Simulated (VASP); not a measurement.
# ZnO in VASP: notebook, part 2 of 2

VASP 6.6.1.

### 5 Single point, PBE+D3(BJ)

This run uses another cell than the first one.

Contents of INCAR:

```
PREC = Accurate
ENCUT = 520
EDIFF = 1E-6
ISMEAR = 0
SIGMA = 0.02
LREAL = False
LASPH = True
NELM = 120
ALGO = Normal
ISIF = 2
LWAVE = False
LCHARG = False
LDIPOL = True
IDIPOL = 3
DIPOL = 0.5 0.5 0.500
GGA = PE
IVDW = 12
NBANDS = 16
GGA_COMPAT = False
NELMDL = -8
```

Contents of KPOINTS:

```
regular mesh
0
Gamma
  9 9 1
```

Contents of POSCAR:

```
ZnO
1.0
    3.1080000000      0.0000000000      0.0000000000
   -1.5540000000      2.6916069549      0.0000000000
    0.0000000000      0.0000000000     28.0000000000
Zn O
1 1
Direct
    0.3333333333      0.6666666667      0.5000000000
    0.6666666667      0.3333333333      0.5000000000
```

Potentials or basis: VASP PAW PBE potentials, release 64 (Zn, O).

On the command line:

```console
$ cat potpaw_PBE.64/Zn/POTCAR potpaw_PBE.64/O/POTCAR > POTCAR
$ mpirun -np 1 vasp_std > vasp.out
```

OUTCAR:

```text
PREC = Accurate
   ENCUT = 520
   EDIFF = 1E-6
   ISMEAR = 0
   LREAL = False
   LASPH = True
   NELM = 120
   ISIF = 2
   GGA = PE
   IVDW = 12
   NELMDL = -8
 IVDW          = 12

 ion  position               nearest neighbor table
   1  0.333  0.667  0.500-   2 1.79   2 1.79   2 1.79
   2  0.667  0.333  0.500-   1 1.79   1 1.79   1 1.79

  LATTYP: Found a hexagonal cell.
 ALAT       =     3.1080000000
 C/A-ratio  =     9.0090090090

  Lattice vectors:

 A1 = (   3.1080000000,   0.0000000000,   0.0000000000)
 A2 = (  -1.5540000000,   2.6916069549,   0.0000000000)
 A3 = (   0.0000000000,   0.0000000000,  28.0000000000)

Analysis of symmetry for initial positions (statically):
=====================================================================
 Subroutine PRICEL returns:
 Original cell was already a primitive cell.

 Routine SETGRP: Setting up the symmetry group for a
 hexagonal supercell.

 Subroutine GETGRP returns: Found 12 space group operations
 (whereof 12 operations were pure point group operations)
 out of a pool of 24 trial point group operations.

The static configuration has the point symmetry D_3h.

Analysis of symmetry for dynamics (positions and initial velocities):
=====================================================================
 Subroutine PRICEL returns:
 Original cell was already a primitive cell.

 Routine SETGRP: Setting up the symmetry group for a
 hexagonal supercell.

 Subroutine GETGRP returns: Found 12 space group operations
 (whereof 12 operations were pure point group operations)
 out of a pool of 24 trial point group operations.

The dynamic configuration has the point symmetry D_3h.

 Subroutine INISYM returns: Found 12 space group operations
 (whereof 12 operations are pure point group operations),
 and found     1 'primitive' translations

----------------------------------------------------------------------------------------

                                     Primitive cell

  volume of cell :     234.2344

  direct lattice vectors                    reciprocal lattice vectors
     3.108000000  0.000000000  0.000000000     0.321750322  0.185762635  0.000000000
    -1.554000000  2.691606955  0.000000000     0.000000000  0.371525270  0.000000000
     0.000000000  0.000000000 28.000000000     0.000000000  0.000000000  0.035714286

  length of vectors
     3.108000000  3.108000000 28.000000000     0.371525270  0.371525270  0.035714286

  position of ions in fractional coordinates (direct lattice)
     0.333333333  0.666666667  0.500000000
     0.666666667  0.333333333  0.500000000

  ion indices of the primitive-cell ions
   primitive index   ion index
                 1           1
                 2           2

----------------------------------------------------------------------------------------

 KPOINTS: regular mesh

Automatic generation of k-mesh.
 Grid dimensions read from file:
 generate k-points for:    9    9    1

 Generating k-lattice:

  Cartesian coordinates                     Fractional coordinates (reciprocal lattice)
[... 23 lines left out ...]
  0.222222  0.111111  0.000000     12.000000
  0.333333  0.111111  0.000000     12.000000
  0.444444  0.111111  0.000000      6.000000
  0.222222  0.222222  0.000000      6.000000
  0.333333  0.222222  0.000000     12.000000
  0.333333  0.333333  0.000000      2.000000
   k-points           NKPTS =     12   k-points in BZ     NKDIM =     12   number of bands    NBANDS=     16
   number of dos      NEDOS =    301   number of ions     NIONS =      2
   total plane-waves  NPLWV = 120960
   dimension x,y,z NGX =    24 NGY =   24 NGZ =  210
   dimension x,y,z NGXF=    48 NGYF=   48 NGZF=  420
   ions per type =               1   1
   NGX,Y,Z   is equivalent  to a cutoff of  12.84, 12.84, 12.47 a.u.
   NGXF,Y,Z  is equivalent  to a cutoff of  25.68, 25.68, 24.94 a.u.
 SYSTEM =  unknown system
   PREC   = accura    normal or accurate (medium, high low for compatibility)
   ISTART =      0    job   : 0-new  1-cont  2-samecut
   ICHARG =      2    charge: 1-file 2-atom 10-const
   ISPIN  =      1    spin polarized calculation?
   LNONCOLLINEAR =      F non collinear calculations
   LSORBIT =      F    spin-orbit coupling
   LASPH  =      T    aspherical Exc in radial PAW
   ENCUT  =  520.0 eV  38.22 Ry    6.18 a.u.   5.78  5.78 52.06*2*pi/ulx,y,z
   NELM   =    120;   NELMIN=  2; NELMDL= -8     # of ELM steps
   EDIFF  = 0.1E-05   stopping-criterion for ELM
   LREAL  =      F    real-space projection
   EDIFFG = 0.1E-04   stopping-criterion for IOM
   NSW    =      0    number of steps for IOM
   IBRION =     -1    ionic relax: 0-MD 1-quasi-New 2-CG
   NFREE  =      0    steps in history (QN), initial steepest desc. (CG)
   ISIF   =      2    stress and relaxation
   ISYM   =      2    0-nonsym 1-usesym 2-fastsym
   POTIM  = 0.5000    time-step for ionic-motion
   TEBEG  =    0.0;   TEEND  =   0.0 temperature during run
   PSTRESS=    0.0 pullay stress
   NELECT =      18.0000    total number of electrons
   NUPDOWN=      -1.0000    fix difference up-down
   EMIN   =  10.00;   EMAX   =-10.00  energy-range for DOS
   EFERMI =   0.00;   METHOD = LEGACY
   ISMEAR =     0;   SIGMA  =   0.02  broadening in eV -4-tet -1-fermi 0-gaus
   EFERMI_NEDOS =   21; number of points for ismear=-14 and -15
   IALGO  =     38    algorithm
   IMIX   =      4    mixing-type and parameters
     AMIX     =   0.40;   BMIX     =  1.00
     AMIX_MAG =   1.60;   BMIX_MAG =  1.00
  volume/ion in A,a.u.               =     117.12       790.35
  Fermi-wavevector in a.u.,A,eV,Ry     =   0.696010  1.315268  6.591068  0.484430
  Thomas-Fermi vector in A             =   1.778941
   LORBIT       =      0    0 simple, 1 ext, 2 COOP (PROOUT), +10 PAW based schemes
   GGA     = PE    functional components
   LHFCALC =     F    Hartree Fock is set to
   AEXX    =    0.0000 exact exchange contribution
   IVDW    =    12    specifies the selected vdW correction
   LEPSILON=     F    determine dielectric tensor
   LRPA    =     F    only Hartree local field effects (RPA)
 non-spin polarized calculation
 Gauss-broadening in eV      SIGMA  =   0.02
  energy-cutoff  :      520.00
  volume of cell :      234.23
 maximum number of plane-waves:      6340
 NGX is ok and might be reduce to    24
   NGX = 11   NGY = 11   NGZ =105

 dipolmoment           0.000000      0.000000      0.000000 electrons x Angstroem

 number of electron      18.0000007 magnetization

 dipolmoment           0.000000      0.000000     -0.000000 electrons x Angstroem

 Free energy of the ion-electron system (eV)
  ---------------------------------------------------
  ext. energy  EPLUGINS =         0.00000000
  ---------------------------------------------------
  free energy    TOTEN  =        -8.17564645 eV

  energy without entropy =       -8.17564645  energy(sigma->0) =       -8.17564645

 E-fermi :  -3.7364     XC(G=0):  -1.5300

 val. band max:       -3.8754029681   @ k =   0.0000   0.0000   0.0000
 cond. band min:      -2.2740835149   @ k =   0.0000   0.0000   0.0000
 fundamental gap:      1.6013194532
 Fermi energy:        -3.7364433798

 k-point     1 :       0.0000    0.0000    0.0000
  band No.  band energies     occupation
      1     -22.7154      2.00000
      2     -11.1034      2.00000
      3     -11.1034      2.00000
      4      -9.0944      2.00000
      5      -9.0390      2.00000
      6      -9.0390      2.00000
[... 205 lines left out ...]
      3      -9.8667      2.00000
      4      -9.4568      2.00000
      5      -9.2307      2.00000
      6      -8.6749      2.00000
[... 8 lines left out ...]
     15       6.9194      0.00000
     16       7.4678      0.00000

------------------------ aborting loop because EDIFF is reached ----------------------------------------

 vacuum level on the upper side and lower side of the slab       (xc-potential included)        -0.009        -0.009

 Edisp (eV)   -0.18125

 E8    (eV) :    -0.0725

  FORCE on cell =-STRESS in cart. coord.  units (eV):
  Direction    XX          YY          ZZ          XY          YZ          ZX
  --------------------------------------------------------------------------------------
  -------------------------------------------------------------------------------------
  Total       5.55795     5.55795    -0.02417     0.00000     0.00000    -0.00000
  in kB      38.01671    38.01671    -0.16535     0.00000     0.00000    -0.00000
  external pressure =       25.29 kB  Pullay stress =        0.00 kB

 VOLUME and BASIS-vectors are now :
 -----------------------------------------------------------------------------
  energy-cutoff  :      520.00
  volume of cell :      234.23
      direct lattice vectors                 reciprocal lattice vectors
     3.108000000  0.000000000  0.000000000     0.321750322  0.185762635  0.000000000
    -1.554000000  2.691606955  0.000000000     0.000000000  0.371525270  0.000000000
     0.000000000  0.000000000 28.000000000     0.000000000  0.000000000  0.035714286

 POSITION                                       TOTAL-FORCE (eV/Angst)
 -----------------------------------------------------------------------------------
     -0.00000      1.79440     14.00000        -0.000000      0.000000      0.000000
      1.55400      0.89720     14.00000         0.000000     -0.000000      0.000000
 -----------------------------------------------------------------------------------
    total drift:                               -0.000002      0.000001     -0.000000

  FREE ENERGIE OF THE ION-ELECTRON SYSTEM (eV)
  ---------------------------------------------------
  free  energy   TOTEN  =        -8.3568999331 eV

  energy  without entropy=       -8.3568999331  energy(sigma->0) =       -8.35689993

 vacuum level on the upper side and lower side of the slab         0.622         0.622
```

OSZICAR:

```text
N       E                     dE             d eps       ncg     rms          rms(c)
DAV:   1     0.126627052856E+03    0.12663E+03   -0.68107E+03   384   0.838E+02
DAV:   2     0.746447131996E+01   -0.11916E+03   -0.10464E+03   536   0.201E+02
DAV:   3    -0.100419029624E+02   -0.17506E+02   -0.17424E+02   416   0.864E+01
[... 17 lines left out ...]
DAV:  21    -0.817561588477E+01   -0.25059E-04   -0.46591E-06   464   0.294E-02    0.363E-03
DAV:  22    -0.817563431542E+01   -0.18431E-04   -0.12716E-06   368   0.165E-02    0.101E-03
DAV:  23    -0.817564187778E+01   -0.75624E-05   -0.63404E-07   328   0.538E-03    0.106E-03
DAV:  24    -0.817564548378E+01   -0.36060E-05   -0.11331E-07   336   0.424E-03    0.598E-04
DAV:  25    -0.817564644798E+01   -0.96420E-06   -0.47352E-08   336   0.144E-03
   1 F= -.83568999E+01 E0= -.83568999E+01  d E =-.301718E-24
```

stdout:

```text
POSCAR found type information on POSCAR ZnO
 POSCAR found :  2 types and       2 ions
 scaLAPACK will be used
 LDA part: xc-table for (Slater+PW92), standard interpolation
 POSCAR, INCAR and KPOINTS ok, starting setup
 FFT: planning ... GRIDC
 FFT: planning ... GRID_SOFT
 FFT: planning ... GRID
 WAVECAR not read
 entering main loop
```

Run time: 72 s. Hardware: 1 thread of Intel Xeon 8481C, shared host; peak memory 0.36 GiB.

Results:

- Free energy: -8.3569 eV
- Band gap on the k mesh: 1.60 eV
- Dispersion energy per atom: -0.091 eV

### 6 Single point, PBE+D3(BJ)

This run uses another cell than the first one.

Contents of INCAR:

```
SYSTEM = ZnO
  ALGO = Normal
  DIPOL = 0.5 0.5 0.500
  EDIFF = 1E-6
  ENCUT = 520
  GGA = PE
  GGA_COMPAT = .False.
  IDIPOL = 3
  ISIF = 2
  ISMEAR = 0
  IVDW = 12
  LASPH = .True.
  LCHARG = .False.
  LDIPOL = .True.
  LREAL = .False.
  LWAVE = .False.
  NBANDS = 16
  NELM = 120
  NELMDL = -8
  PREC = Accurate
  SIGMA = 0.02
```

Contents of KPOINTS:

```
k-points
0
Gamma
  9 9 1
  0 0 0
```

Contents of POSCAR:

```
ZnO
1.0
    3.3190000000      0.0000000000      0.0000000000
   -1.6595000000      2.8743383151      0.0000000000
    0.0000000000      0.0000000000     28.0000000000
Zn O
1 1
Direct
    0.3333333333      0.6666666667      0.5000000000
    0.6666666667      0.3333333333      0.5000000000
```

Potentials or basis: VASP PAW PBE potentials, release 64 (Zn, O).

On the command line:

```console
$ cat potpaw_PBE.64/Zn/POTCAR potpaw_PBE.64/O/POTCAR > POTCAR
$ mpirun -np 1 vasp_std > vasp.out
```

It took 2.3 min on 1 thread of Intel Xeon 8481C, shared host; peak memory 0.39 GiB.

Results (log left out):

```yaml
Free_energy: -8.6313 eV
Band_gap_on_the_k_mesh: 1.64 eV
Dispersion_energy_per_atom: -0.079 eV
```

Levels at points of the mesh, in eV from the valence-band top:
```tsv
k point	band 5	band 6	band 7	band 8	band 9	band 10	band 11	band 12	band 13	band 14
(0.00, 0.00, 0.00)	-4.69	-4.69	-2.30	0.00	0.00	1.64	4.57	5.24	5.51	5.60
```

### 7 Single point, PBE+D3(BJ)

This run uses another cell than the first one.

Contents of INCAR:

```
  PREC = Accurate
  ENCUT = 520
  EDIFF = 1E-6
  ISMEAR = 0
  SIGMA = 0.02
  LREAL = F
  LASPH = T
  NELM = 120
  ALGO = Normal
  ISIF = 2
  LWAVE = F
  LCHARG = F
  LDIPOL = T
  IDIPOL = 3
  DIPOL = 0.5 0.5 0.500
  GGA = PE
  IVDW = 12
  NBANDS = 16
  GGA_COMPAT = F
  NELMDL = -8
```

Contents of KPOINTS:

```
regular mesh
0
Gamma
  9 9 1
```

Contents of POSCAR:

```
ZnO
1.0
    3.4030000000      0.0000000000      0.0000000000
   -1.7015000000      2.9470844491      0.0000000000
    0.0000000000      0.0000000000     28.0000000000
Zn O
1 1
Direct
    0.3333333333      0.6666666667      0.5000000000
    0.6666666667      0.3333333333      0.5000000000
```

On the command line:

```console
$ cat potpaw_PBE.64/Zn/POTCAR potpaw_PBE.64/O/POTCAR > POTCAR
$ mpirun -np 1 vasp_std > vasp.out
```

Wall time 61 s (1 thread of Intel Xeon 8481C, shared host); peak memory 0.41 GiB.

The run converged. Its results:

| Property | Result |
| --- | --- |
| Free energy | -8.5389 eV |
| Band gap on the k mesh | 1.59 eV |
| Dispersion energy per atom | -0.075 eV |

Levels at points of the mesh, in eV from the valence-band top:
```csv
k point,band 7,band 8,band 9,band 10,band 11,band 12
"(0.00, 0.00, 0.00)",-1.85,0.00,0.00,1.59,4.78,5.46
```

### 8 Overview

| cell | gap on the mesh (eV) |
| --- | --- |
| a = 3.361, b = 3.361, c = 28.000 Å, angles 90.0, 90.0, 120.0°, 2 atoms | 1.62 |
| a = 3.234, b = 3.234, c = 28.000 Å, angles 90.0, 90.0, 120.0°, 2 atoms | 1.66 |
| a = 3.192, b = 3.192, c = 28.000 Å, angles 90.0, 90.0, 120.0°, 2 atoms | 1.65 |
| a = 3.108, b = 3.108, c = 28.000 Å, angles 90.0, 90.0, 120.0°, 2 atoms | 1.60 |
| a = 3.319, b = 3.319, c = 28.000 Å, angles 90.0, 90.0, 120.0°, 2 atoms | 1.64 |
| a = 3.403, b = 3.403, c = 28.000 Å, angles 90.0, 90.0, 120.0°, 2 atoms | 1.59 |

Alike in all rows: task single point; level PBE+D3(BJ); potentials or basis VASP PAW PBE potentials, release 64 (Zn, O); no spin polarisation; k mesh 9 × 9 × 1; cutoff (eV) 520; smearing gaussian 0.02 eV.

Absolute energies hang on the potentials; compare differences alone.
